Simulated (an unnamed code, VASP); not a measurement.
# Se: VASP beside the unnamed code

Contents of INCAR:

```
PREC = Accurate
ENCUT = 520
EDIFF = 1E-6
ISMEAR = -1
SIGMA = 0.02
LREAL = False
LASPH = True
NELM = 80
ALGO = Normal
ISIF = 2
LWAVE = False
LCHARG = False
GGA = PE
NBANDS = 27
```

KPOINTS

```
regular mesh
0
Gamma
  6 6 6
```

POSCAR

```
Se
1.0
    5.5116924298      3.1821771080      1.5289033218
   -5.5116924298      3.1821771080      1.5289033218
    0.0000000000     -6.3643542161      1.5289033217
Se
6
Direct
    0.8379622184      0.7133473412      0.0882442606
    0.7133473412      0.0882442606      0.8379622184
    0.0882442606      0.8379622184      0.7133473412
    0.1620377816      0.2866526588      0.9117557394
    0.2866526588      0.9117557394      0.1620377816
    0.9117557394      0.1620377816      0.2866526588
```

Input for the unnamed code:

```yaml
crystal:
  lattice:
    - [5.5116924298, 3.182177108, 1.5289033218]
    - [-5.5116924298, 3.182177108, 1.5289033218]
    - [0.0, -6.3643542161, 1.5289033217]
  atoms:
    - { symbol: Se, position: [0.8379622184, 0.7133473412, 0.0882442606] }
    - { symbol: Se, position: [0.7133473412, 0.0882442606, 0.8379622184] }
    - { symbol: Se, position: [0.0882442606, 0.8379622184, 0.7133473412] }
    - { symbol: Se, position: [0.1620377816, 0.2866526588, 0.9117557394] }
    - { symbol: Se, position: [0.2866526588, 0.9117557394, 0.1620377816] }
    - { symbol: Se, position: [0.9117557394, 0.1620377816, 0.2866526588] }
kpoints:
  mp_grid: { grid: [6, 6, 6] }
  band_path:
    path:
      - [0.0, 0.0, 0.0]
      - [0.5, 0.0, 0.0]
      - [0.5, -0.5, 0.5]
      - [0.2016838856, -0.7983161144, 0.2016838856]
      - [0.5, -0.5, 0.0]
      - [0.1666666667, 0.1666666667, -0.1666666667]
      - [-0.072917, 0.109375, 0.416667]
      - [0.239583, -0.148438, -0.242187]
    npoints: 1
hamiltonian:
  xc: pbe
scf:
  occupations: { method: fermi_dirac, width: 0.02 }
  n_extra_bands: 5
output:
  forces: true
  stress: true
  eigenvalues: true
```

Change from the starting cell: epitaxial_xy strain -2.0%.

Alike in both runs: task single point; functional PBE; k mesh 6 × 6 × 6; occupations fermi-dirac, width 0.02 eV; no spin polarisation.

|  | VASP | unnamed code |
| --- | --- | --- |
| version | VASP 6.6.1 | unnamed code |
| potentials or method | VASP PAW PBE potentials, release 64 (Se) | plane waves, PAW |
| plane-wave cutoff (eV) | 520 | 420 |
| valence electrons in the cell | 36 | 96 |

```tsv
	VASP	unnamed code	unnamed code less VASP
gap on the k mesh at the Fermi level (eV)	1.38	1.38	+0.003
pressure (GPa)	2.9	2.7	-0.13
traceless stress, the component that is largest in VASP (GPa)	-0.54	-0.50	+0.046
rms of the force components (eV/Å)	0.213	0.195	-0.0187
```

Atom by atom the forces differ by 0.019 eV/Å (rms over components). VASP's potentials hold 36 valence electrons a cell and the unnamed code's 96, so a difference there can come from the potentials and not from the codes.

Run times:

- unnamed code: 7.5 s of wall time on 4 threads of an Intel Xeon Platinum 8259CL (Skylake/Cascade Lake), started by `dft run input.yaml --threads 4 --pin off --max-ram 4608MiB --backend cpu --events-out ev --progress --plain --runs-dir out`.

Each run was timed once on a shared host, so it is rough. A run may also have computed things that aren't shown. The unnamed code was a development build. These times show the scale of the cost.
